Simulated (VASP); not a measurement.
# MgO in VASP: further runs

Runs on MgO. Level: PBE+D3(BJ). Tasks: single point.

Program: VASP 6.6.1. These are calculated values, not measurements. Logs are shortened: lines on timing, memory, paths and dates and some standing lists are left out, and cuts for length are marked.

## 1. The cell of the first run

The cell holds a slab with vacuum, 8 atoms: a = 6.589 Å, b = 6.589 Å, c = 16.650 Å, α = 90.00°, β = 90.00°, γ = 120.00°.

## 2. Single point, PBE+D3(BJ)

INCAR reads:

```
PREC     = Accurate       # precision mode
ENCUT    = 520            # plane-wave cutoff, eV
EDIFF    = 1E-6           # SCF threshold, eV
ISMEAR   = 0              # smearing method
SIGMA    = 0.05           # smearing width, eV
LREAL    = F              # projectors in reciprocal space
LASPH    = T              # aspherical terms in the spheres
NELM     = 120            # most SCF steps
ALGO     = Normal         # electronic algorithm
ISIF     = 2              # what is computed and relaxed
LWAVE    = F              # write WAVECAR
LCHARG   = T              # write CHGCAR
LDIPOL   = T            
IDIPOL   = 3            
DIPOL    = 0.5 0.5 0.240
GGA      = PE             # functional
IVDW     = 12             # dispersion correction
LELF     = T              # ELF
LVHAR    = T            
LVACPOTAV= T            
NBANDS   = 26             # bands
GGA_COMPAT= F            
NELMDL   = -8
```

KPOINTS reads:

```
regular mesh
0
Gamma
  6 6 1
```

POSCAR reads:

```
MgO
1.0
    6.5890342344      0.0000000000      0.0000000000
   -3.2945171172      5.7062710334      0.0000000000
    0.0000000000      0.0000000000     16.6500000000
Mg O
4 4
Direct
    0.1666666667      0.3333333333      0.2402402402
    0.1666666667      0.8333333333      0.2402402402
    0.6666666667      0.3333333333      0.2402402402
    0.6666666667      0.8333333333      0.2402402402
    0.3333333333      0.1666666667      0.2402402402
    0.3333333333      0.6666666667      0.2402402402
    0.8333333333      0.1666666667      0.2402402402
    0.8333333333      0.6666666667      0.2402402402
```

Potentials or basis: VASP PAW PBE potentials, release 64 (Mg, O).

Run with:

```sh
> cat potpaw_PBE.64/Mg/POTCAR potpaw_PBE.64/O/POTCAR > POTCAR
> mpirun -np 1 vasp_std > vasp.out
```

OUTCAR:

```text
PREC = Accurate
   ENCUT = 520
   EDIFF = 1E-6
   ISMEAR = 0
   LREAL = F
   LASPH = T
   NELM = 120
   ISIF = 2
   GGA = PE
   IVDW = 12
   NELMDL = -8
 IVDW          = 12

 ion  position               nearest neighbor table
   1  0.167  0.333  0.240-   5 1.90   7 1.90   6 1.90   3 3.29   3 3.29   2 3.29   2 3.29   4 3.29
                             4 3.29
   2  0.167  0.833  0.240-   6 1.90   8 1.90   5 1.90   4 3.29   4 3.29   3 3.29   1 3.29   1 3.29
                             3 3.29
   3  0.667  0.333  0.240-   7 1.90   5 1.90   8 1.90   1 3.29   1 3.29   2 3.29   4 3.29   4 3.29
                             2 3.29
   4  0.667  0.833  0.240-   8 1.90   6 1.90   7 1.90   2 3.29   2 3.29   1 3.29   3 3.29   3 3.29
                             1 3.29
   5  0.333  0.167  0.240-   1 1.90   3 1.90   2 1.90
   6  0.333  0.667  0.240-   2 1.90   4 1.90   1 1.90
   7  0.833  0.167  0.240-   3 1.90   1 1.90   4 1.90
   8  0.833  0.667  0.240-   4 1.90   2 1.90   3 1.90

  LATTYP: Found a hexagonal cell.
 ALAT       =     6.5890342344
 C/A-ratio  =     2.5269257083

  Lattice vectors:

 A1 = (   6.5890342344,   0.0000000000,   0.0000000000)
 A2 = (  -3.2945171172,   5.7062710334,   0.0000000000)
 A3 = (   0.0000000000,   0.0000000000,  16.6500000000)

Analysis of symmetry for initial positions (statically):
=====================================================================
 Subroutine PRICEL returns following result:

  LATTYP: Found a hexagonal cell.
 ALAT       =     3.2945171172
 C/A-ratio  =     5.0538514167

  Lattice vectors:

 A1 = (   3.2945171172,   0.0000000000,   0.0000000000)
 A2 = (  -1.6472585586,   2.8531355167,   0.0000000000)
 A3 = (   0.0000000000,   0.0000000000,  16.6500000000)

   4 primitive cells build up your supercell.

 Routine SETGRP: Setting up the symmetry group for a
 hexagonal supercell.

 Subroutine GETGRP returns: Found 12 space group operations
 (whereof  6 operations were pure point group operations)
 out of a pool of 24 trial point group operations.

The static configuration has the point symmetry C_3v.
 The point group associated with its full space group is D_3h.

Analysis of symmetry for dynamics (positions and initial velocities):
=====================================================================
 Subroutine PRICEL returns following result:

  LATTYP: Found a hexagonal cell.
 ALAT       =     3.2945171172
 C/A-ratio  =     5.0538514167

  Lattice vectors:

 A1 = (   3.2945171172,   0.0000000000,   0.0000000000)
 A2 = (  -1.6472585586,   2.8531355167,   0.0000000000)
 A3 = (   0.0000000000,   0.0000000000,  16.6500000000)

   4 primitive cells build up your supercell.

 Routine SETGRP: Setting up the symmetry group for a
 hexagonal supercell.

 Subroutine GETGRP returns: Found 12 space group operations
 (whereof  6 operations were pure point group operations)
 out of a pool of 24 trial point group operations.

The dynamic configuration has the point symmetry C_3v.
 The point group associated with its full space group is D_3h.

 Subroutine INISYM returns: Found 12 space group operations
 (whereof  6 operations are pure point group operations),
 and found     4 'primitive' translations

----------------------------------------------------------------------------------------

                                     Primitive cell

  volume of cell :     156.5051

  direct lattice vectors                    reciprocal lattice vectors
     3.294517117  0.000000000  0.000000000     0.303534620  0.175245794  0.000000000
    -1.647258559  2.853135517  0.000000000     0.000000000  0.350491589  0.000000000
     0.000000000  0.000000000 16.650000000     0.000000000  0.000000000  0.060060060

  length of vectors
     3.294517117  3.294517117 16.650000000     0.350491589  0.350491589  0.060060060

  position of ions in fractional coordinates (direct lattice)
     0.333333333  0.666666667  0.240240240
     0.666666667  0.333333333  0.240240240

  ion indices of the primitive-cell ions
   primitive index   ion index
                 1           1
                 2           5

----------------------------------------------------------------------------------------

 KPOINTS: regular mesh

Automatic generation of k-mesh.
 Grid dimensions read from file:
 generate k-points for:    6    6    1

 Generating k-lattice:

  Cartesian coordinates                     Fractional coordinates (reciprocal lattice)
     0.025294552  0.014603816  0.000000000     0.166666667  0.000000000  0.000000000
     0.000000000  0.029207632  0.000000000     0.000000000  0.166666667  0.000000000
     0.000000000  0.000000000  0.060060060     0.000000000  0.000000000  1.000000000

  Length of vectors
     0.029207632  0.029207632  0.060060060

  Shift w.r.t. Gamma in fractional coordinates (k-lattice)
     0.000000000  0.000000000  0.000000000

 Subroutine IBZKPT returns following result:
 ===========================================

 Found      7 irreducible k-points:

 Following reciprocal coordinates:
            Coordinates               Weight
  0.000000  0.000000  0.000000      1.000000
  0.166667  0.000000  0.000000      6.000000
  0.333333 -0.000000  0.000000      6.000000
  0.500000  0.000000  0.000000      3.000000
  0.166667  0.166667  0.000000      6.000000
  0.333333  0.166667  0.000000     12.000000
  0.333333  0.333333  0.000000      2.000000
   k-points           NKPTS =      7   k-points in BZ     NKDIM =      7   number of bands    NBANDS=     26
   number of dos      NEDOS =    301   number of ions     NIONS =      8
   total plane-waves  NPLWV = 315000
   dimension x,y,z NGX =    50 NGY =   50 NGZ =  126
   dimension x,y,z NGXF=   100 NGYF=  100 NGZF=  252
   ions per type =               4   4
   NGX,Y,Z   is equivalent  to a cutoff of  12.62, 12.62, 12.58 a.u.
   NGXF,Y,Z  is equivalent  to a cutoff of  25.23, 25.23, 25.16 a.u.
 SYSTEM =  unknown system
   PREC   = accura    normal or accurate (medium, high low for compatibility)
   ISTART =      0    job   : 0-new  1-cont  2-samecut
   ICHARG =      2    charge: 1-file 2-atom 10-const
   ISPIN  =      1    spin polarized calculation?
   LNONCOLLINEAR =      F non collinear calculations
   LSORBIT =      F    spin-orbit coupling
   LASPH  =      T    aspherical Exc in radial PAW
   ENCUT  =  520.0 eV  38.22 Ry    6.18 a.u.  12.25 12.25 30.96*2*pi/ulx,y,z
   NELM   =    120;   NELMIN=  2; NELMDL= -8     # of ELM steps
   EDIFF  = 0.1E-05   stopping-criterion for ELM
   LREAL  =      F    real-space projection
   EDIFFG = 0.1E-04   stopping-criterion for IOM
   NSW    =      0    number of steps for IOM
   IBRION =     -1    ionic relax: 0-MD 1-quasi-New 2-CG
   NFREE  =      0    steps in history (QN), initial steepest desc. (CG)
   ISIF   =      2    stress and relaxation
   ISYM   =      2    0-nonsym 1-usesym 2-fastsym
   POTIM  = 0.5000    time-step for ionic-motion
   TEBEG  =    0.0;   TEEND  =   0.0 temperature during run
   PSTRESS=    0.0 pullay stress
   NELECT =      32.0000    total number of electrons
   NUPDOWN=      -1.0000    fix difference up-down
   EMIN   =  10.00;   EMAX   =-10.00  energy-range for DOS
   EFERMI =   0.00;   METHOD = LEGACY
   ISMEAR =     0;   SIGMA  =   0.05  broadening in eV -4-tet -1-fermi 0-gaus
   EFERMI_NEDOS =   21; number of points for ismear=-14 and -15
   IALGO  =     38    algorithm
   IMIX   =      4    mixing-type and parameters
     AMIX     =   0.40;   BMIX     =  1.00
     AMIX_MAG =   1.60;   BMIX_MAG =  1.00
  volume/ion in A,a.u.               =      78.25       528.07
  Fermi-wavevector in a.u.,A,eV,Ry     =   0.607569  1.148138  5.022450  0.369140
  Thomas-Fermi vector in A             =   1.662079
   LORBIT       =      0    0 simple, 1 ext, 2 COOP (PROOUT), +10 PAW based schemes
   GGA     = PE    functional components
   LHFCALC =     F    Hartree Fock is set to
   AEXX    =    0.0000 exact exchange contribution
   IVDW    =    12    specifies the selected vdW correction
   LEPSILON=     F    determine dielectric tensor
   LRPA    =     F    only Hartree local field effects (RPA)
 non-spin polarized calculation
 Gauss-broadening in eV      SIGMA  =   0.05
  energy-cutoff  :      520.00
  volume of cell :      626.02
 maximum number of plane-waves:     16896
 NGX is ok and might be reduce to    50
   NGX = 25   NGY = 25   NGZ = 61

 dipolmoment           0.000000      0.000000      0.001041 electrons x Angstroem

 number of electron      32.0000007 magnetization

 dipolmoment           0.000000      0.000000     -0.000005 electrons x Angstroem

 Free energy of the ion-electron system (eV)
  ---------------------------------------------------
  ext. energy  EPLUGINS =         0.00000000
  ---------------------------------------------------
  free energy    TOTEN  =       -43.92645828 eV

  energy without entropy =      -43.92645828  energy(sigma->0) =      -43.92645828

 E-fermi :  -4.2633     XC(G=0):  -2.2343

 val. band max:       -4.5513706378   @ k =   0.3333   0.3333   0.0000
 cond. band min:      -1.1671932100   @ k =   0.0000   0.0000   0.0000
 fundamental gap:      3.3841774278
 Fermi energy:        -4.2633383436

 k-point     1 :       0.0000    0.0000    0.0000
  band No.  band energies     occupation
      1     -19.8990      2.00000
      2     -19.4866      2.00000
      3     -19.4866      2.00000
      4     -19.4866      2.00000
      5      -6.8699      2.00000
      6      -6.8699      2.00000
[... 18 lines left out ...]
     25       3.2414      0.00000
     26       3.2414      0.00000

 k-point     2 :       0.1667    0.0000    0.0000
  band No.  band energies     occupation
      1     -19.8726      2.00000
      2     -19.5156      2.00000
      3     -19.4872      2.00000
      4     -19.4872      2.00000
      5      -6.7980      2.00000
      6      -6.7980      2.00000
[... 18 lines left out ...]
     25       2.9706      0.00000
[... 115 lines left out ...]
     25       3.0626      0.00000
     26       3.7354      0.00000

 k-point     7 :       0.3333    0.3333    0.0000
  band No.  band energies     occupation
      1     -19.6466      2.00000
      2     -19.6466      2.00000
      3     -19.6466      2.00000
      4     -19.4360      2.00000
      5      -6.2328      2.00000
      6      -6.1637      2.00000
[... 18 lines left out ...]
     25       2.6502      0.00000
     26       3.5791      0.00000

------------------------ aborting loop because EDIFF is reached ----------------------------------------

 Edisp (eV)   -0.64293

 E8    (eV) :    -0.2674

  FORCE on cell =-STRESS in cart. coord.  units (eV):
  Direction    XX          YY          ZZ          XY          YZ          ZX
  --------------------------------------------------------------------------------------
  -------------------------------------------------------------------------------------
  Total      -0.15926    -0.15926    -0.08871     0.00000     0.00000     0.00000
  in kB      -0.40759    -0.40759    -0.22704     0.00000     0.00000     0.00000
  external pressure =       -0.35 kB  Pullay stress =        0.00 kB

 VOLUME and BASIS-vectors are now :
 -----------------------------------------------------------------------------
  energy-cutoff  :      520.00
  volume of cell :      626.02
      direct lattice vectors                 reciprocal lattice vectors
     6.589034234  0.000000000  0.000000000     0.151767310  0.087622897  0.000000000
    -3.294517117  5.706271033  0.000000000     0.000000000  0.175245794  0.000000000
     0.000000000  0.000000000 16.650000000     0.000000000  0.000000000  0.060060060

 POSITION                                       TOTAL-FORCE (eV/Angst)
 -----------------------------------------------------------------------------------
      0.00000      1.90209      4.00000        -0.000000     -0.000000      0.000000
     -1.64726      4.75523      4.00000        -0.000000     -0.000000     -0.000000
      3.29452      1.90209      4.00000        -0.000000      0.000000      0.000000
      1.64726      4.75523      4.00000        -0.000000      0.000000      0.000000
      1.64726      0.95105      4.00000         0.000000     -0.000000     -0.000000
     -0.00000      3.80418      4.00000         0.000000     -0.000000     -0.000000
      4.94178      0.95105      4.00000         0.000000     -0.000000      0.000000
      3.29452      3.80418      4.00000         0.000000     -0.000000      0.000000
 -----------------------------------------------------------------------------------
    total drift:                                0.000000     -0.000000     -0.000086

  FREE ENERGIE OF THE ION-ELECTRON SYSTEM (eV)
  ---------------------------------------------------
  free  energy   TOTEN  =       -44.5693872011 eV

  energy  without entropy=      -44.5693872011  energy(sigma->0) =      -44.56938720

 vacuum level on the upper side and lower side of the slab         0.992         0.992
```

Run time: 5.2 min. Hardware: 1 thread of Intel Xeon 8481C, shared host; peak memory 0.66 GiB.

Results:

```yaml
Free_energy: -44.5694 eV
Band_gap_on_the_k_mesh: 3.38 eV
Dispersion_energy_per_atom: -0.080 eV
```

Levels at points of the mesh, in eV from the valence-band top:
| k point | band 14 | band 15 | band 16 | band 17 | band 18 | band 19 |
| --- | --- | --- | --- | --- | --- | --- |
| (0.00, 0.00, 0.00) | -0.11 | -0.11 | -0.11 | 3.38 | 5.05 | 5.61 |
| (0.50, 0.00, 0.00) | -0.44 | -0.12 | -0.12 | 4.90 | 4.90 | 5.91 |

## 3. Single point, PBE+D3(BJ)

This run uses another cell than the first one.

Edit INCAR of step 2 so:

```diff
@@ -14,3 +14,3 @@
 IDIPOL   = 3            
-DIPOL    = 0.5 0.5 0.240
+DIPOL    = 0.5 0.5 0.230
 GGA      = PE             # functional
```

KPOINTS is that of step 2.

POSCAR reads:

```
MgO
1.0
    6.5890342365      0.0000000001      0.0000000000
   -3.2945171183      5.7062710352      0.0000000000
    0.0000000000      0.0000000000     17.4000000000
Mg O
4 4
Direct
    0.1666666667      0.3333333333      0.2298850575
    0.1666666667      0.8333333333      0.2298850575
    0.6666666667      0.3333333333      0.2298850575
    0.6666666667      0.8333333333      0.2298850575
    0.3333333333      0.1666666667      0.2298850575
    0.3333333333      0.6666666667      0.2298850575
    0.8333333333      0.1666666667      0.2298850575
    0.8333333333      0.6666666667      0.2298850575
```

Potentials or basis: VASP PAW PBE potentials, release 64 (Mg, O).

Run with:

```sh
> cat potpaw_PBE.64/Mg/POTCAR potpaw_PBE.64/O/POTCAR > POTCAR
> mpirun -np 1 vasp_std > vasp.out
```

Run time: 3.3 min. Hardware: 1 thread of Intel Xeon 8481C, shared host; peak memory 0.72 GiB.

Results (log left out):

```yaml
Free_energy: -44.5692 eV
Band_gap_on_the_k_mesh: 3.38 eV
Dispersion_energy_per_atom: -0.080 eV
```

Levels at points of the mesh, in eV from the valence-band top:
| k point | band 14 | band 15 | band 16 | band 17 | band 18 | band 19 |
| --- | --- | --- | --- | --- | --- | --- |
| (0.00, 0.00, 0.00) | -0.11 | -0.11 | -0.11 | 3.38 | 5.04 | 5.60 |
| (0.50, 0.00, 0.00) | -0.44 | -0.12 | -0.12 | 4.90 | 4.90 | 5.91 |
